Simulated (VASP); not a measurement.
# Ir (Fm-3m) in VASP: single point with r2SCAN

Aim: the single point of Ir with r2SCAN.

Everything below comes from runs of VASP 6.6.1. Logs are shortened: lines on timing, memory, paths and dates and some standing lists are left out, and cuts for length are marked.

## 1. The cell of the first run

It takes space group Fm-3m (No. 225, cubic). Conventional cell: a = 3.846 Å, b = 3.846 Å, c = 3.846 Å, α = 90.00°, β = 90.00°, γ = 90.00°. Ir (site symmetry m-3m) has 12 Ir at 2.72 Å within 3.6 Å.

## 2. Single point, r2SCAN

The input, POSCAR:

```
Ir
1.0
    0.0000000000      1.9227941108      1.9227941108
    1.9227941108      0.0000000000      1.9227941108
    1.9227941108      1.9227941108      0.0000000000
Ir
1
Direct
    0.0000000000      0.0000000000      0.0000000000
```

The input, INCAR.step1:

```
ALGO = Normal
EDIFF = 1E-5
ENCUT = 550
GGA = PE
GGA_COMPAT = False
ISMEAR = -1
LASPH = True
LCHARG = False
LREAL = False
LWAVE = True
NBANDS = 10
NELM = 120
PREC = Accurate
SIGMA = 0.1
```

The input, INCAR.step2:

```
ALGO = Normal
EDIFF = 1E-6
ENCUT = 550
GGA_COMPAT = False
ISIF = 2
ISMEAR = -1
ISTART = 1
LASPH = True
LCHARG = False
LMIXTAU = True
LREAL = False
LWAVE = False
METAGGA = R2SCAN
NBANDS = 10
NELM = 120
PREC = Accurate
SIGMA = 0.1
```

The input, KPOINTS:

```
k-points
0
Gamma
  14 14 14
```

Potentials or basis: VASP PAW PBE potentials, release 64 (Ir).

Started as:

```sh
cat potpaw_PBE.64/Ir/POTCAR > POTCAR
cp INCAR.step1 INCAR
mpirun -np 1 vasp_std > vasp.out
cp INCAR.step2 INCAR
mpirun -np 1 vasp_std > vasp.out
```

OUTCAR:

```text
EDIFF = 1E-6
   ENCUT = 550
   ISIF = 2
   ISMEAR = -1
   ISTART = 1
   LASPH = True
   LREAL = False
   METAGGA = R2SCAN
   NELM = 120
   PREC = Accurate

 ion  position               nearest neighbor table
   1  0.000  0.000  0.000-

  LATTYP: Found a face centered cubic cell.
 ALAT       =     3.8455882216

  Lattice vectors:

 A1 = (   0.0000000000,   1.9227941108,   1.9227941108)
 A2 = (   1.9227941108,   0.0000000000,   1.9227941108)
 A3 = (   1.9227941108,   1.9227941108,   0.0000000000)

Analysis of symmetry for initial positions (statically):
=====================================================================
 Subroutine PRICEL returns:
 Original cell was already a primitive cell.

 Routine SETGRP: Setting up the symmetry group for a
 face centered cubic supercell.

 Subroutine GETGRP returns: Found 48 space group operations
 (whereof 48 operations were pure point group operations)
 out of a pool of 48 trial point group operations.

The static configuration has the point symmetry O_h .

Analysis of symmetry for dynamics (positions and initial velocities):
=====================================================================
 Subroutine PRICEL returns:
 Original cell was already a primitive cell.

 Routine SETGRP: Setting up the symmetry group for a
 face centered cubic supercell.

 Subroutine GETGRP returns: Found 48 space group operations
 (whereof 48 operations were pure point group operations)
 out of a pool of 48 trial point group operations.

The dynamic configuration has the point symmetry O_h .

 Subroutine INISYM returns: Found 48 space group operations
 (whereof 48 operations are pure point group operations),
 and found     1 'primitive' translations

----------------------------------------------------------------------------------------

                                     Primitive cell

  volume of cell :      14.2177

  direct lattice vectors                    reciprocal lattice vectors
     0.000000000  1.922794111  1.922794111    -0.260038242  0.260038242  0.260038242
     1.922794111  0.000000000  1.922794111     0.260038242 -0.260038242  0.260038242
     1.922794111  1.922794111  0.000000000     0.260038242  0.260038242 -0.260038242

  length of vectors
     2.719241509  2.719241509  2.719241509     0.450399447  0.450399447  0.450399447

  position of ions in fractional coordinates (direct lattice)
     0.000000000  0.000000000  0.000000000

  ion indices of the primitive-cell ions
   primitive index   ion index
                 1           1

----------------------------------------------------------------------------------------

 KPOINTS: k-points

Automatic generation of k-mesh.
 Grid dimensions read from file:
 generate k-points for:   14   14   14

 Generating k-lattice:

  Cartesian coordinates                     Fractional coordinates (reciprocal lattice)
    -0.018574160  0.018574160  0.018574160     0.071428571  0.000000000  0.000000000
     0.018574160 -0.018574160  0.018574160     0.000000000  0.071428571  0.000000000
     0.018574160  0.018574160 -0.018574160     0.000000000  0.000000000  0.071428571

  Length of vectors
     0.032171389  0.032171389  0.032171389

  Shift w.r.t. Gamma in fractional coordinates (k-lattice)
     0.000000000  0.000000000  0.000000000

 Subroutine IBZKPT returns following result:
 ===========================================

 Found    104 irreducible k-points:

 Following reciprocal coordinates:
            Coordinates               Weight
  0.000000  0.000000  0.000000      1.000000
  0.071429  0.000000  0.000000      8.000000
  0.142857  0.000000  0.000000      8.000000
  0.214286  0.000000  0.000000      8.000000
  0.285714  0.000000  0.000000      8.000000
  0.357143  0.000000  0.000000      8.000000
[... 16 lines left out ...]
  0.214286  0.142857  0.000000     24.000000
  0.285714  0.142857  0.000000     24.000000
 [... further k-points ...]
   k-points           NKPTS =    104   k-points in BZ     NKDIM =    104   number of bands    NBANDS=     10
   number of dos      NEDOS =    301   number of ions     NIONS =      1
   total plane-waves  NPLWV =  13824
   dimension x,y,z NGX =    24 NGY =   24 NGZ =   24
   dimension x,y,z NGXF=    48 NGYF=   48 NGZF=   48
   ions per type =               1
   NGX,Y,Z   is equivalent  to a cutoff of  14.67, 14.67, 14.67 a.u.
   NGXF,Y,Z  is equivalent  to a cutoff of  29.35, 29.35, 29.35 a.u.
 SYSTEM =  unknown system
   PREC   = accura    normal or accurate (medium, high low for compatibility)
   ISTART =      1    job   : 0-new  1-cont  2-samecut
   ICHARG =      0    charge: 1-file 2-atom 10-const
   ISPIN  =      1    spin polarized calculation?
   LNONCOLLINEAR =      F non collinear calculations
   LSORBIT =      F    spin-orbit coupling
   LASPH  =      T    aspherical Exc in radial PAW
   ENCUT  =  550.0 eV  40.42 Ry    6.36 a.u.   5.20  5.20  5.20*2*pi/ulx,y,z
   NELM   =    120;   NELMIN=  2; NELMDL=  0     # of ELM steps
   EDIFF  = 0.1E-05   stopping-criterion for ELM
   LREAL  =      F    real-space projection
   EDIFFG = 0.1E-04   stopping-criterion for IOM
   NSW    =      0    number of steps for IOM
   IBRION =     -1    ionic relax: 0-MD 1-quasi-New 2-CG
   NFREE  =      0    steps in history (QN), initial steepest desc. (CG)
   ISIF   =      2    stress and relaxation
   ISYM   =      2    0-nonsym 1-usesym 2-fastsym
   POTIM  = 0.5000    time-step for ionic-motion
   TEBEG  =    0.0;   TEEND  =   0.0 temperature during run
   PSTRESS=    0.0 pullay stress
   NELECT =       9.0000    total number of electrons
   NUPDOWN=      -1.0000    fix difference up-down
   EMIN   =  10.00;   EMAX   =-10.00  energy-range for DOS
   EFERMI =   0.00;   METHOD = LEGACY
   ISMEAR =    -1;   SIGMA  =   0.10  broadening in eV -4-tet -1-fermi 0-gaus
   EFERMI_NEDOS =   21; number of points for ismear=-14 and -15
   IALGO  =     38    algorithm
   IMIX   =      4    mixing-type and parameters
     AMIX     =   0.40;   BMIX     =  1.00
     AMIX_MAG =   1.60;   BMIX_MAG =  1.00
  volume/ion in A,a.u.               =      14.22        95.95
  Fermi-wavevector in a.u.,A,eV,Ry     =   1.405658  2.656308 26.883389  1.975873
  Thomas-Fermi vector in A             =   2.528097
   LORBIT       =      0    0 simple, 1 ext, 2 COOP (PROOUT), +10 PAW based schemes
   METAGGA = R2SCAN    functional components
   LHFCALC =     F    Hartree Fock is set to
   AEXX    =    0.0000 exact exchange contribution
   IVDW    =     0    specifies the selected vdW correction
   LEPSILON=     F    determine dielectric tensor
   LRPA    =     F    only Hartree local field effects (RPA)
 non-spin polarized calculation
  energy-cutoff  :      550.00
  volume of cell :       14.22
 maximum number of plane-waves:       444
 NGX is ok and might be reduce to    24

 number of electron       9.0000000 magnetization

 Free energy of the ion-electron system (eV)
  ---------------------------------------------------
  ext. energy  EPLUGINS =         0.00000000
  ---------------------------------------------------
  free energy    TOTEN  =       -52.37421661 eV

  energy without entropy =      -52.34064130  energy(sigma->0) =      -52.35742896

 E-fermi :  10.0213     XC(G=0): -15.2941

 val. band max:       10.0209892543   @ k =   0.5000   0.4286   0.0000
 cond. band min:      10.0249624719   @ k =   0.5000   0.3571   0.1429
 fundamental gap:      0.0039732176
 Fermi energy:        10.0212740949

 k-point     1 :       0.0000    0.0000    0.0000
  band No.  band energies     occupation
      1      -1.3838      2.00000
      2       6.1214      2.00000
      3       6.1214      2.00000
      4       6.1214      2.00000
      5       8.8118      1.99999
      6       8.8118      1.99999
      7      25.2032      0.00000
      8      31.0369      0.00000
      9      31.0369      0.00000
     10      31.0369      0.00000

 k-point     2 :       0.0714    0.0000    0.0000
  band No.  band energies     occupation
      1      -1.1486      2.00000
      2       5.9968      2.00000
      3       6.2222      2.00000
      4       6.2222      2.00000
      5       8.7491      1.99999
      6       8.7491      1.99999
      7      25.6018      0.00000
      8      29.9028      0.00000
      9      31.4161      0.00000
     10      31.4161      0.00000

 k-point     3 :       0.1429    0.0000    0.0000
  band No.  band energies     occupation
      1      -0.4854      2.00000
      2       5.7127      2.00000
      3       6.4538      2.00000
      4       6.4538      2.00000
      5       8.6544      2.00000
      6       8.6544      2.00000
      7      26.6120      0.00000
      8      27.8826      0.00000
      9      32.4933      0.00000
     10      32.4933      0.00000

 k-point     4 :       0.2143    0.0000    0.0000
  band No.  band energies     occupation
      1       0.4460      2.00000
      2       5.5240      2.00000
      3       6.5899      2.00000
      4       6.5899      2.00000
      5       8.7974      1.99999
      6       8.7974      1.99999
      7      25.7437      0.00000
      8      27.6151      0.00000
      9      34.0707      0.00000
     10      34.0707      0.00000
[... 222 lines left out ...]
 k-point    22 :       0.1429    0.1429    0.0000
  band No.  band energies     occupation
      1      -0.1758      2.00000
      2       5.2616      2.00000
      3       6.8218      2.00000
      4       6.8218      2.00000
      5       7.8480      2.00000
      6       9.1669      1.99961
      7      27.2264      0.00000
      8      29.2826      0.00000
      9      31.1520      0.00000
     10      31.1520      0.00000

 k-point    23 :       0.2143    0.1429    0.0000
  band No.  band energies     occupation
      1       0.5564      2.00000
      2       4.9045      2.00000
      3       6.9277      2.00000
      4       7.1451      2.00000
      5       7.7985      2.00000
      6       9.3754      1.99687
      7      27.9480      0.00000
      8      28.2939      0.00000
      9      31.0984      0.00000
     10      31.7274      0.00000

 k-point    24 :       0.2857    0.1429    0.0000
  band No.  band energies     occupation
      1       1.4714      2.00000
      2       4.7172      2.00000
      3       6.4642      2.00000
      4       7.2577      2.00000
      5       8.6383      2.00000
      6       9.8059      1.79196
      7      25.8092      0.00000
      8      28.7478      0.00000
      9      30.9438      0.00000
     10      32.0721      0.00000

 [... further k-points ...]

------------------------ aborting loop because EDIFF is reached ----------------------------------------

  FORCE on cell =-STRESS in cart. coord.  units (eV):
  Direction    XX          YY          ZZ          XY          YZ          ZX
  --------------------------------------------------------------------------------------
  -------------------------------------------------------------------------------------
  Total        0.2239473      0.2239473      0.2239473      0.0000000     -0.0000000      0.0000000
  in kB       25.2364390     25.2364390     25.2364390      0.0000000     -0.0000000      0.0000000
  external PRESSURE =      25.2364390 kB  Pullay stress =       0.0000000 kB

 VOLUME and BASIS-vectors are now :
 -----------------------------------------------------------------------------
  energy-cutoff  :      550.00
  volume of cell :       14.22
      direct lattice vectors                 reciprocal lattice vectors
     0.000000000  1.922794111  1.922794111    -0.260038242  0.260038242  0.260038242
     1.922794111  0.000000000  1.922794111     0.260038242 -0.260038242  0.260038242
     1.922794111  1.922794111  0.000000000     0.260038242  0.260038242 -0.260038242

 POSITION                                       TOTAL-FORCE (eV/Angst)
 -----------------------------------------------------------------------------------
      0.00000      0.00000      0.00000         0.000000      0.000000     -0.000000
 -----------------------------------------------------------------------------------
    total drift:                               -0.000000      0.000000      0.000000

  FREE ENERGIE OF THE ION-ELECTRON SYSTEM (eV)
  ---------------------------------------------------
  free  energy   TOTEN  =       -52.3742166150 eV

  energy  without entropy=      -52.3406412954  energy(sigma->0) =      -52.35742896
```

Run time: 77 s. Hardware: 1 thread of Intel Xeon 8481C, shared host; peak memory 0.16 GiB.

Results:

- Free energy: -52.3742 eV
- Pressure: 2.5 GPa
- Band gap on the k mesh: zero (an odd number of electrons rules out a gap without spin polarisation)

Caveat: the PAW data sets were made with another functional, which shifts forces and pressure a little; spin-orbit coupling is left out, which moves the levels of the heavy elements.
